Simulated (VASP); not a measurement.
# GaS3 (P6_3/mcm) in VASP: single point with PBE+D4

Aim: the single point of GaS3 with PBE+D4.

Everything below comes from runs of VASP 6.6.1. Logs are shortened: lines on timing, memory, paths and dates and some standing lists are left out, and cuts for length are marked.

### Step 1. The cell of the first run

The structure is hexagonal, space group P6_3/mcm (No. 193). The conventional cell has a = 5.007 Å, b = 5.007 Å, c = 6.575 Å, α = 90.00°, β = 90.00°, γ = 120.00°. Within 3.3 Å of Ga (site symmetry -3m) lie 6 S at 2.52 Å and 2 Ga at 3.29 Å. S (site symmetry m2m) has 4 Ga at 2.52 to 3.51 Å and 8 S at 2.71 to 3.50 Å within 3.6 Å.

### Step 2. Single point, PBE+D4

Contents of INCAR:

```
SYSTEM = GaS3
ALGO = Normal
EDIFF = 1E-6
ENCUT = 500
GGA = PE
GGA_COMPAT = .FALSE.
ISIF = 2
ISMEAR = 0
IVDW = 13
LASPH = .TRUE.
LCHARG = .FALSE.
LREAL = .FALSE.
LWAVE = .FALSE.
NBANDS = 41
NELM = 120
PREC = Accurate
SIGMA = 0.1
```

Contents of KPOINTS:

```
k-points
0
G
  12 12 6
  0 0 0
```

Contents of POSCAR:

```
GaS3
1.0
    5.0074155619      0.0000000023      0.0000000000
   -2.5037077830      4.3365490828      0.0000000000
    0.0000000000      0.0000000000      6.5753465974
Ga S
2 6
Direct
    0.0000000000      0.0000000000      0.5000000000
    0.0000000000      0.0000000000      0.0000000000
    0.6184357041      0.0000000000      0.7500000000
    0.6184357041      0.6184357041      0.2500000000
    0.3815642959      0.0000000000      0.2500000000
    0.3815642959      0.3815642959      0.7500000000
    0.0000000000      0.6184357041      0.7500000000
    0.0000000000      0.3815642959      0.2500000000
```

Potentials or basis: VASP PAW PBE potentials, release 64 (Ga_d, S).

Run with:

```
$ cat potpaw_PBE.64/Ga_d/POTCAR potpaw_PBE.64/S/POTCAR > POTCAR
$ mpirun -np 1 vasp_std > vasp.out
```

OUTCAR:

```text
SYSTEM = GaS3
   EDIFF = 1E-6
   ENCUT = 500
   GGA = PE
   ISIF = 2
   ISMEAR = 0
   IVDW = 13
   LASPH = .TRUE.
   LREAL = .FALSE.
   NELM = 120
   PREC = Accurate

 ion  position               nearest neighbor table
   1  0.000  0.000  0.500-   3 2.52   5 2.52   4 2.52   6 2.52   7 2.52   8 2.52
   2  0.000  0.000  0.000-   3 2.52   5 2.52   4 2.52   6 2.52   7 2.52   8 2.52
   3  0.618  0.000  0.750-   1 2.52   2 2.52   7 2.71   7 2.71   6 2.71   6 2.71
   4  0.618  0.618  0.250-   1 2.52   2 2.52   8 2.71   8 2.71   5 2.71   5 2.71
   5  0.382  0.000  0.250-   1 2.52   2 2.52   8 2.71   8 2.71   4 2.71   4 2.71
   6  0.382  0.382  0.750-   1 2.52   2 2.52   7 2.71   7 2.71   3 2.71   3 2.71
   7  0.000  0.618  0.750-   1 2.52   2 2.52   6 2.71   3 2.71   6 2.71   3 2.71
   8  0.000  0.382  0.250-   1 2.52   2 2.52   4 2.71   5 2.71   4 2.71   5 2.71

  LATTYP: Found a hexagonal cell.
 ALAT       =     5.0074155619
 C/A-ratio  =     1.3131218123

  Lattice vectors:

 A1 = (   5.0074155619,   0.0000000023,   0.0000000000)
 A2 = (  -2.5037077830,   4.3365490828,   0.0000000000)
 A3 = (   0.0000000000,   0.0000000000,   6.5753465974)

Analysis of symmetry for initial positions (statically):
=====================================================================
 Subroutine PRICEL returns:
 Original cell was already a primitive cell.

 Routine SETGRP: Setting up the symmetry group for a
 hexagonal supercell.

 Subroutine GETGRP returns: Found 24 space group operations
 (whereof 12 operations were pure point group operations)
 out of a pool of 24 trial point group operations.

The static configuration has the point symmetry D_3d.
 The point group associated with its full space group is D_6h.

Analysis of symmetry for dynamics (positions and initial velocities):
=====================================================================
 Subroutine PRICEL returns:
 Original cell was already a primitive cell.

 Routine SETGRP: Setting up the symmetry group for a
 hexagonal supercell.

 Subroutine GETGRP returns: Found 24 space group operations
 (whereof 12 operations were pure point group operations)
 out of a pool of 24 trial point group operations.

The dynamic configuration has the point symmetry D_3d.
 The point group associated with its full space group is D_6h.

 Subroutine INISYM returns: Found 24 space group operations
 (whereof 12 operations are pure point group operations),
 and found     1 'primitive' translations

----------------------------------------------------------------------------------------

                                     Primitive cell

  volume of cell :     142.7830

  direct lattice vectors                    reciprocal lattice vectors
     5.007415562  0.000000002  0.000000000     0.199703817  0.115299052  0.000000000
    -2.503707783  4.336549083  0.000000000    -0.000000000  0.230598105  0.000000000
     0.000000000  0.000000000  6.575346597     0.000000000  0.000000000  0.152083238

  length of vectors
     5.007415562  5.007415562  6.575346597     0.230598105  0.230598105  0.152083238

  position of ions in fractional coordinates (direct lattice)
     0.000000000  0.000000000  0.500000000
     0.000000000  0.000000000  0.000000000
     0.618435704  0.000000000  0.750000000
     0.618435704  0.618435704  0.250000000
     0.381564296  0.000000000  0.250000000
     0.381564296  0.381564296  0.750000000
     0.000000000  0.618435704  0.750000000
     0.000000000  0.381564296  0.250000000

  ion indices of the primitive-cell ions
   primitive index   ion index
                 1           1
                 2           2
                 3           3
                 4           4
                 5           5
                 6           6
                 7           7
                 8           8

----------------------------------------------------------------------------------------

 KPOINTS: k-points

Automatic generation of k-mesh.
 Grid dimensions read from file:
 generate k-points for:   12   12    6

 Generating k-lattice:

  Cartesian coordinates                     Fractional coordinates (reciprocal lattice)
     0.016641985  0.009608254  0.000000000     0.083333333  0.000000000  0.000000000
    -0.000000000  0.019216509  0.000000000     0.000000000  0.083333333  0.000000000
     0.000000000  0.000000000  0.025347206     0.000000000  0.000000000  0.166666667

  Length of vectors
     0.019216509  0.019216509  0.025347206

  Shift w.r.t. Gamma in fractional coordinates (k-lattice)
     0.000000000  0.000000000  0.000000000

 Subroutine IBZKPT returns following result:
 ===========================================

 Found     76 irreducible k-points:

 Following reciprocal coordinates:
            Coordinates               Weight
  0.000000  0.000000  0.000000      1.000000
  0.083333 -0.000000  0.000000      6.000000
  0.166667  0.000000  0.000000      6.000000
  0.250000 -0.000000  0.000000      6.000000
  0.333333 -0.000000  0.000000      6.000000
  0.416667 -0.000000  0.000000      6.000000
[... 16 lines left out ...]
  0.250000 -0.000000  0.166667     12.000000
  0.333333 -0.000000  0.166667     12.000000
 [... further k-points ...]
   k-points           NKPTS =     76   k-points in BZ     NKDIM =     76   number of bands    NBANDS=     41
   number of dos      NEDOS =    301   number of ions     NIONS =      8
   total plane-waves  NPLWV =  76800
   dimension x,y,z NGX =    40 NGY =   40 NGZ =   48
   dimension x,y,z NGXF=    80 NGYF=   80 NGZF=   96
   ions per type =               2   6
   NGX,Y,Z   is equivalent  to a cutoff of  13.28, 13.28, 12.14 a.u.
   NGXF,Y,Z  is equivalent  to a cutoff of  26.56, 26.56, 24.27 a.u.
 SYSTEM =  GaS3
   PREC   = accura    normal or accurate (medium, high low for compatibility)
   ISTART =      0    job   : 0-new  1-cont  2-samecut
   ICHARG =      2    charge: 1-file 2-atom 10-const
   ISPIN  =      1    spin polarized calculation?
   LNONCOLLINEAR =      F non collinear calculations
   LSORBIT =      F    spin-orbit coupling
   LASPH  =      T    aspherical Exc in radial PAW
   ENCUT  =  500.0 eV  36.75 Ry    6.06 a.u.   9.13  9.13 11.99*2*pi/ulx,y,z
   NELM   =    120;   NELMIN=  2; NELMDL= -5     # of ELM steps
   EDIFF  = 0.1E-05   stopping-criterion for ELM
   LREAL  =      F    real-space projection
   EDIFFG = 0.1E-04   stopping-criterion for IOM
   NSW    =      0    number of steps for IOM
   IBRION =     -1    ionic relax: 0-MD 1-quasi-New 2-CG
   NFREE  =      0    steps in history (QN), initial steepest desc. (CG)
   ISIF   =      2    stress and relaxation
   ISYM   =      2    0-nonsym 1-usesym 2-fastsym
   POTIM  = 0.5000    time-step for ionic-motion
   TEBEG  =    0.0;   TEEND  =   0.0 temperature during run
   PSTRESS=    0.0 pullay stress
   NELECT =      62.0000    total number of electrons
   NUPDOWN=      -1.0000    fix difference up-down
   EMIN   =  10.00;   EMAX   =-10.00  energy-range for DOS
   EFERMI =   0.00;   METHOD = LEGACY
   ISMEAR =     0;   SIGMA  =   0.10  broadening in eV -4-tet -1-fermi 0-gaus
   EFERMI_NEDOS =   21; number of points for ismear=-14 and -15
   IALGO  =     38    algorithm
   IMIX   =      4    mixing-type and parameters
     AMIX     =   0.40;   BMIX     =  1.00
     AMIX_MAG =   1.60;   BMIX_MAG =  1.00
  volume/ion in A,a.u.               =      17.85       120.44
  Fermi-wavevector in a.u.,A,eV,Ry     =   1.239690  2.342675 20.909870  1.536832
  Thomas-Fermi vector in A             =   2.374163
   LORBIT       =      0    0 simple, 1 ext, 2 COOP (PROOUT), +10 PAW based schemes
   GGA     = PE    functional components
   LHFCALC =     F    Hartree Fock is set to
   AEXX    =    0.0000 exact exchange contribution
   IVDW    =    13    specifies the selected vdW correction
   LEPSILON=     F    determine dielectric tensor
   LRPA    =     F    only Hartree local field effects (RPA)
 non-spin polarized calculation
 Gauss-broadening in eV      SIGMA  =   0.10
  energy-cutoff  :      500.00
  volume of cell :      142.78
 maximum number of plane-waves:      3672
 NGX is ok and might be reduce to    40
   NGX = 19   NGY = 19   NGZ = 23

 number of electron      62.0000010 magnetization

 Free energy of the ion-electron system (eV)
  ---------------------------------------------------
  ext. energy  EPLUGINS =         0.00000000
  ---------------------------------------------------
  free energy    TOTEN  =       -29.36259768 eV

  energy without entropy =      -29.34599436  energy(sigma->0) =      -29.35429602

 E-fermi :   5.8404     XC(G=0): -10.5275

 val. band max:        5.8333808236   @ k =   0.4167   0.0833   0.3333
 cond. band min:       5.8559974022   @ k =   0.4167  -0.0000   0.1667
 fundamental gap:      0.0226165787
 Fermi energy:         5.8404215334

 k-point     1 :       0.0000    0.0000    0.0000
  band No.  band energies     occupation
      1      -9.7061      2.00000
      2      -9.1712      2.00000
      3      -9.1712      2.00000
      4      -8.9984      2.00000
      5      -8.9984      2.00000
      6      -8.9792      2.00000
[... 33 lines left out ...]
     40      12.6593      0.00000
     41      12.7387      0.00000

 k-point     2 :       0.0833   -0.0000    0.0000
  band No.  band energies     occupation
      1      -9.6634      2.00000
      2      -9.1905      2.00000
      3      -9.1729      2.00000
      4      -8.9984      2.00000
      5      -8.9983      2.00000
      6      -8.9768      2.00000
[... 33 lines left out ...]
     40      12.3594      0.00000
     41      12.6545      0.00000

 k-point     3 :       0.1667    0.0000    0.0000
  band No.  band energies     occupation
      1      -9.5391      2.00000
      2      -9.2275      2.00000
      3      -9.1772      2.00000
      4      -8.9984      2.00000
      5      -8.9979      2.00000
      6      -8.9702      2.00000
[... 33 lines left out ...]
     40      11.8930      0.00000
     41      12.4325      0.00000

 k-point     4 :       0.2500   -0.0000    0.0000
  band No.  band energies     occupation
      1      -9.3525      2.00000
      2      -9.2591      2.00000
      3      -9.1803      2.00000
      4      -8.9985      2.00000
      5      -8.9975      2.00000
      6      -8.9703      2.00000
[... 825 lines left out ...]
     40      11.5677      0.00000
     41      12.3765      0.00000

 k-point    23 :       0.2500   -0.0000    0.1667
  band No.  band energies     occupation
      1      -9.3165      2.00000
      2      -9.2502      2.00000
      3      -9.1687      2.00000
      4      -9.0158      2.00000
      5      -9.0113      2.00000
      6      -8.9682      2.00000
[... 33 lines left out ...]
     40      12.0706      0.00000
     41      12.7122      0.00000

 k-point    24 :       0.3333   -0.0000    0.1667
  band No.  band energies     occupation
      1      -9.2686      2.00000
      2      -9.1997      2.00000
      3      -9.1320      2.00000
      4      -9.0199      2.00000
      5      -9.0120      2.00000
      6      -8.9693      2.00000
[... 33 lines left out ...]
     40      12.0867      0.00000
     41      12.3433      0.00000

 [... further k-points ...]

------------------------ aborting loop because EDIFF is reached ----------------------------------------

  DFT-D4 for vdW energy calculation

  Edisp (eV):   -3.17800

  FORCE on cell =-STRESS in cart. coord.  units (eV):
  Direction    XX          YY          ZZ          XY          YZ          ZX
  --------------------------------------------------------------------------------------
  -------------------------------------------------------------------------------------
  Total      -2.97756    -2.97756    -3.19209     0.00000     0.00000    -0.00000
  in kB     -33.41145   -33.41145   -35.81861     0.00000     0.00000    -0.00000
  external pressure =      -34.21 kB  Pullay stress =        0.00 kB

 VOLUME and BASIS-vectors are now :
 -----------------------------------------------------------------------------
  energy-cutoff  :      500.00
  volume of cell :      142.78
      direct lattice vectors                 reciprocal lattice vectors
     5.007415562  0.000000002  0.000000000     0.199703817  0.115299052  0.000000000
    -2.503707783  4.336549083  0.000000000    -0.000000000  0.230598105  0.000000000
     0.000000000  0.000000000  6.575346597     0.000000000  0.000000000  0.152083238

 POSITION                                       TOTAL-FORCE (eV/Angst)
 -----------------------------------------------------------------------------------
      0.00000      0.00000      3.28767        -0.000000     -0.000000     -0.000000
      0.00000      0.00000      0.00000        -0.000000     -0.000000     -0.000000
      3.09676      0.00000      4.93151        -0.007662     -0.000000      0.000000
      1.54838      2.68188      1.64384        -0.003831     -0.006635      0.000000
      1.91065      0.00000      1.64384         0.007662      0.000000     -0.000000
      0.95533      1.65467      4.93151         0.003831      0.006635      0.000000
     -1.54838      2.68188      4.93151         0.003831     -0.006635      0.000000
     -0.95533      1.65467      1.64384        -0.003831      0.006635      0.000000
 -----------------------------------------------------------------------------------
    total drift:                               -0.000000     -0.000000      0.000000

  FREE ENERGIE OF THE ION-ELECTRON SYSTEM (eV)
  ---------------------------------------------------
  free  energy   TOTEN  =       -32.5405981997 eV

  energy  without entropy=      -32.5239948783  energy(sigma->0) =      -32.53229654
```

It took 6.8 min on 1 thread of Oxide Virtual Turin-like, shared host; peak memory 0.42 GiB.

Results:

```
Free energy                : -32.5406 eV
Pressure                   : -3.4 GPa
Largest force              : 0.008 eV/Å
Band gap on the k mesh     : zero (bands 31 and 32 overlap by 2.82 eV)
Dispersion energy per atom : -0.397 eV
```

Forces in eV/Å, atoms in the order of the input:
```
Ga   0.000  0.000  0.000
Ga   0.000  0.000  0.000
S   -0.008  0.000  0.000
S   -0.004 -0.007  0.000
S    0.008  0.000  0.000
S    0.004  0.007  0.000
S    0.004 -0.007  0.000
S   -0.004  0.007  0.000
```

Caveat: the cell stands under tension.

The gap in the log of VASP goes by the Fermi energy; the results here count the filled bands.